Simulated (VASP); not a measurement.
# CsCdCl3 (Pmmm) in VASP: a series of runs

Runs on CsCdCl3. Level: LDA. Tasks: single point.

Program: VASP 6.6.1. These are calculated values, not measurements. Logs are shortened: lines on timing, memory, paths and dates and some standing lists are left out, and cuts for length are marked.

**1. The cell of the first run**

It takes space group Pmmm (No. 47, orthorhombic). The conventional cell has a = 5.161 Å, b = 5.200 Å, c = 5.239 Å, α = 90.00°, β = 90.00°, γ = 90.00°. Cs (site symmetry mmm) has 12 Cl at 3.66 to 3.69 Å and 8 Cd at 4.50 Å within 4.8 Å. Within 3.4 Å of Cd (site symmetry mmm) lie 6 Cl at 2.58 to 2.62 Å. Within 3.5 Å of Cl (site symmetry mmm) lie 2 Cd at 2.62 Å. Cl (site symmetry mmm) has 2 Cd at 2.58 Å within 3.4 Å. Within 3.4 Å of Cl (site symmetry mmm) lie 2 Cd at 2.60 Å.

**2. Single point, LDA (strain +0.0075 x Voigt [1, -1, 0, 0, 0, 0])**

The input, INCAR:

```
SYSTEM = CsCdCl3
PREC     = Accurate       ! precision mode
ENCUT    = 520            ! plane-wave cutoff, eV
EDIFF    = 1E-6           ! SCF threshold, eV
ISMEAR   = 0              ! smearing method
SIGMA    = 0.05           ! smearing width, eV
LREAL    = .False.        ! projectors in reciprocal space
LASPH    = .True.         ! aspherical terms in the spheres
NELM     = 60             ! most SCF steps
ALGO     = Normal         ! electronic algorithm
ISIF     = 2              ! what is computed and relaxed
LWAVE    = .False.        ! write WAVECAR
LCHARG   = .False.        ! write CHGCAR
GGA      = CA             ! functional
NBANDS   = 29             ! bands
```

The input, KPOINTS:

```
regular mesh
0
Gamma
  6 6 6
  0 0 0
```

The input, POSCAR:

```
CsCdCl3
1.0
    5.2390000000      0.0000000000      0.0000000000
    0.0000000000      5.1610000000      0.0000000000
    0.0000000000      0.0000000000      5.2000000000
Cs Cd Cl
1 1 3
Direct
    0.0000000000      0.0000000000      0.0000000000
    0.5000000000      0.5000000000      0.5000000000
    0.0000000000      0.5000000000      0.5000000000
    0.5000000000      0.0000000000      0.5000000000
    0.5000000000      0.5000000000      0.0000000000
```

Potentials or basis: VASP PAW LDA potentials, release 64 (Cs_sv, Cd, Cl).

Command:

```console
cat potpaw_LDA.64/Cs_sv/POTCAR potpaw_LDA.64/Cd/POTCAR potpaw_LDA.64/Cl/POTCAR > POTCAR
mpirun -np 1 vasp_std > vasp.out
```

OUTCAR:

```text
SYSTEM = CsCdCl3
   PREC = Accurate
   ENCUT = 520
   EDIFF = 1E-6
   ISMEAR = 0
   LREAL = .False.
   LASPH = .True.
   NELM = 60
   ISIF = 2
   GGA = CA

 ion  position               nearest neighbor table
   1  0.000  0.000  0.000-
   2  0.500  0.500  0.500-   4 2.58   4 2.58   5 2.60   5 2.60   3 2.62   3 2.62
   3  0.000  0.500  0.500-   2 2.62   2 2.62
   4  0.500  0.000  0.500-   2 2.58   2 2.58
   5  0.500  0.500  0.000-   2 2.60   2 2.60

  LATTYP: Found a simple orthorhombic cell.
 ALAT       =     5.1610000000
 B/A-ratio  =     1.0075566751
 C/A-ratio  =     1.0151133501

  Lattice vectors:

 A1 = (   0.0000000000,   5.1610000000,   0.0000000000)
 A2 = (   0.0000000000,   0.0000000000,   5.2000000000)
 A3 = (   5.2390000000,   0.0000000000,   0.0000000000)

Analysis of symmetry for initial positions (statically):
=====================================================================
 Subroutine PRICEL returns:
 Original cell was already a primitive cell.

 Routine SETGRP: Setting up the symmetry group for a
 simple orthorhombic supercell.

 Subroutine GETGRP returns: Found  8 space group operations
 (whereof  8 operations were pure point group operations)
 out of a pool of  8 trial point group operations.

The static configuration has the point symmetry D_2h.

Analysis of symmetry for dynamics (positions and initial velocities):
=====================================================================
 Subroutine PRICEL returns:
 Original cell was already a primitive cell.

 Routine SETGRP: Setting up the symmetry group for a
 simple orthorhombic supercell.

 Subroutine GETGRP returns: Found  8 space group operations
 (whereof  8 operations were pure point group operations)
 out of a pool of  8 trial point group operations.

The dynamic configuration has the point symmetry D_2h.

 Subroutine INISYM returns: Found  8 space group operations
 (whereof  8 operations are pure point group operations),
 and found     1 'primitive' translations

----------------------------------------------------------------------------------------

                                     Primitive cell

  volume of cell :     140.6001

  direct lattice vectors                    reciprocal lattice vectors
     5.239000000  0.000000000  0.000000000     0.190876121  0.000000000  0.000000000
     0.000000000  5.161000000  0.000000000     0.000000000  0.193760899  0.000000000
[... 91 lines left out ...]
   EDIFF  = 0.1E-05   stopping-criterion for ELM
   LREAL  =      F    real-space projection
   EDIFFG = 0.1E-04   stopping-criterion for IOM
   NSW    =      0    number of steps for IOM
   IBRION =     -1    ionic relax: 0-MD 1-quasi-New 2-CG
   NFREE  =      0    steps in history (QN), initial steepest desc. (CG)
   ISIF   =      2    stress and relaxation
   ISYM   =      2    0-nonsym 1-usesym 2-fastsym
   POTIM  = 0.5000    time-step for ionic-motion
   TEBEG  =    0.0;   TEEND  =   0.0 temperature during run
   PSTRESS=    0.0 pullay stress
   NELECT =      42.0000    total number of electrons
   NUPDOWN=      -1.0000    fix difference up-down
   EMIN   =  10.00;   EMAX   =-10.00  energy-range for DOS
   EFERMI =   0.00;   METHOD = LEGACY
   ISMEAR =     0;   SIGMA  =   0.05  broadening in eV -4-tet -1-fermi 0-gaus
   EFERMI_NEDOS =   21; number of points for ismear=-14 and -15
   IALGO  =     38    algorithm
   IMIX   =      4    mixing-type and parameters
     AMIX     =   0.40;   BMIX     =  1.00
     AMIX_MAG =   1.60;   BMIX_MAG =  1.00
  volume/ion in A,a.u.               =      28.12       189.76
  Fermi-wavevector in a.u.,A,eV,Ry     =   1.094366  2.068053 16.294850  1.197638
  Thomas-Fermi vector in A             =   2.230670
   LORBIT       =      0    0 simple, 1 ext, 2 COOP (PROOUT), +10 PAW based schemes
   GGA     = CA    functional components
   LHFCALC =     F    Hartree Fock is set to
   AEXX    =    0.0000 exact exchange contribution
   IVDW    =     0    specifies the selected vdW correction
   LEPSILON=     F    determine dielectric tensor
   LRPA    =     F    only Hartree local field effects (RPA)
 non-spin polarized calculation
 Gauss-broadening in eV      SIGMA  =   0.05
  energy-cutoff  :      520.00
  volume of cell :      140.60
 maximum number of plane-waves:      3811
 NGX is ok and might be reduce to    40

 number of electron      42.0000005 magnetization

 Free energy of the ion-electron system (eV)
  ---------------------------------------------------
  ext. energy  EPLUGINS =         0.00000000
  ---------------------------------------------------
  free energy    TOTEN  =       -16.80561415 eV

  energy without entropy =      -16.80561415  energy(sigma->0) =      -16.80561415

 E-fermi :   0.1760     XC(G=0):  -9.1401

 val. band max:       -0.0708641397   @ k =   0.5000   0.5000   0.5000
 cond. band min:       1.4429474493   @ k =   0.0000   0.0000   0.0000
 fundamental gap:      1.5138115890
 Fermi energy:         0.1760080347

 k-point     1 :       0.0000    0.0000    0.0000
  band No.  band energies     occupation
      1     -19.0331      2.00000
      2     -13.6546      2.00000
      3     -13.1178      2.00000
      4     -13.0638      2.00000
      5      -6.6677      2.00000
      6      -6.6634      2.00000
[... 757 lines left out ...]
     28       8.3117      0.00000
     29       8.9324      0.00000

 [... further k-points ...]

------------------------ aborting loop because EDIFF is reached ----------------------------------------

  FORCE on cell =-STRESS in cart. coord.  units (eV):
  Direction    XX          YY          ZZ          XY          YZ          ZX
  --------------------------------------------------------------------------------------
  -------------------------------------------------------------------------------------
  Total       -1.7492153     -1.1919145     -1.4790889      0.0000000     -0.0000000      0.0000000
  in kB      -19.9327971    -13.5821994    -16.8546315      0.0000000     -0.0000000      0.0000000
  external PRESSURE =     -16.7898760 kB  Pullay stress =       0.0000000 kB

 VOLUME and BASIS-vectors are now :
 -----------------------------------------------------------------------------
  energy-cutoff  :      520.00
  volume of cell :      140.60
      direct lattice vectors                 reciprocal lattice vectors
     5.239000000  0.000000000  0.000000000     0.190876121  0.000000000  0.000000000
     0.000000000  5.161000000  0.000000000     0.000000000  0.193760899  0.000000000
     0.000000000  0.000000000  5.200000000     0.000000000  0.000000000  0.192307692

 POSITION                                       TOTAL-FORCE (eV/Angst)
 -----------------------------------------------------------------------------------
      0.00000      0.00000      0.00000         0.000000      0.000000      0.000000
      2.61950      2.58050      2.60000         0.000000      0.000000      0.000000
      0.00000      2.58050      2.60000         0.000000      0.000000      0.000000
      2.61950      0.00000      2.60000         0.000000      0.000000      0.000000
      2.61950      2.58050      0.00000         0.000000      0.000000      0.000000
 -----------------------------------------------------------------------------------
    total drift:                                0.000000      0.000000     -0.000000

  FREE ENERGIE OF THE ION-ELECTRON SYSTEM (eV)
  ---------------------------------------------------
  free  energy   TOTEN  =       -16.8056141518 eV

  energy  without entropy=      -16.8056141518  energy(sigma->0) =      -16.80561415
```

It took 1.7 min on 1 thread of Intel Xeon 8481C, shared host; peak memory 0.37 GiB.

What came out:

```yaml
Free_energy: -16.8056 eV
Pressure: -1.7 GPa
Band_gap_on_the_k_mesh: 1.51 eV (least direct gap 2.12 eV)
```

Caveat: the cell differs from its parent crystal (strain +0.0075 x Voigt [1, -1, 0, 0, 0, 0]); spin-orbit coupling is left out, which moves the levels of the heavy elements. A k mesh can miss the band edges.

**3. Single point, LDA (strain +0.0025 x Voigt [1, -1, 0, 0, 0, 0])**

The input, INCAR:

```
PREC = Accurate
ENCUT = 520
EDIFF = 1E-6
ISMEAR = 0
SIGMA = 0.05
LREAL = False
LASPH = True
NELM = 100
ALGO = Normal
ISIF = 2
LWAVE = False
LCHARG = False
GGA = CA
NBANDS = 29
```

The input, KPOINTS:

```
regular mesh
0
Gamma
  6 6 6
```

POSCAR: that of step 2 with these lines changed.

```diff
@@ -2,4 +2,4 @@
 1.0
-    5.2390000000      0.0000000000      0.0000000000
-    0.0000000000      5.1610000000      0.0000000000
+    5.2130000000      0.0000000000      0.0000000000
+    0.0000000000      5.1870000000      0.0000000000
     0.0000000000      0.0000000000      5.2000000000
```

Potentials or basis: VASP PAW LDA potentials, release 64 (Cs_sv, Cd, Cl).

Command:

```console
cat potpaw_LDA.64/Cs_sv/POTCAR potpaw_LDA.64/Cd/POTCAR potpaw_LDA.64/Cl/POTCAR > POTCAR
mpirun -np 1 vasp_std > vasp.out
```

Run time: 99 s. Hardware: 1 thread of Intel Xeon 8481C, shared host; peak memory 0.37 GiB.

Results (log left out):

```yaml
Free_energy: -16.8074 eV
Pressure: -1.7 GPa
Band_gap_on_the_k_mesh: 1.53 eV (least direct gap 2.12 eV)
```

Stress tensor (GPa, compression positive):
```
-1.79  0.00  0.00
 0.00 -1.58  0.00
 0.00  0.00 -1.69
```

Levels at points of the mesh, in eV from the valence-band top:
```tsv
k point	band 17	band 18	band 19	band 20	band 21	band 22	band 23	band 24	band 25	band 26
(0.00, 0.00, 0.00)	-0.92	-0.92	-0.59	-0.59	-0.59	1.53	5.56	5.87	5.89	7.15
(0.50, 0.00, 0.00)	-1.15	-0.91	-0.91	-0.86	-0.86	4.24	6.90	7.19	7.73	7.99
(0.00, 0.50, 0.00)	-1.15	-0.93	-0.93	-0.86	-0.86	4.30	6.92	7.23	7.72	8.01
(0.50, 0.50, 0.00)	-1.13	-1.08	-1.08	-0.30	-0.02	6.06	7.02	7.07	7.64	8.06
(0.00, 0.00, 0.50)	-1.15	-0.92	-0.92	-0.86	-0.86	4.27	6.91	7.21	7.73	8.00
(0.50, 0.00, 0.50)	-1.12	-1.09	-1.09	-0.31	-0.03	6.04	7.03	7.06	7.63	8.05
(0.00, 0.50, 0.50)	-1.13	-1.06	-1.06	-0.30	-0.01	6.08	7.04	7.07	7.65	8.08
(0.50, 0.50, 0.50)	-0.28	-0.28	-0.28	-0.02	0.00	5.64	5.65	5.67	7.28	7.86
```

Caveat: the cell differs from its parent crystal (strain +0.0025 x Voigt [1, -1, 0, 0, 0, 0]); spin-orbit coupling is left out, which moves the levels of the heavy elements.
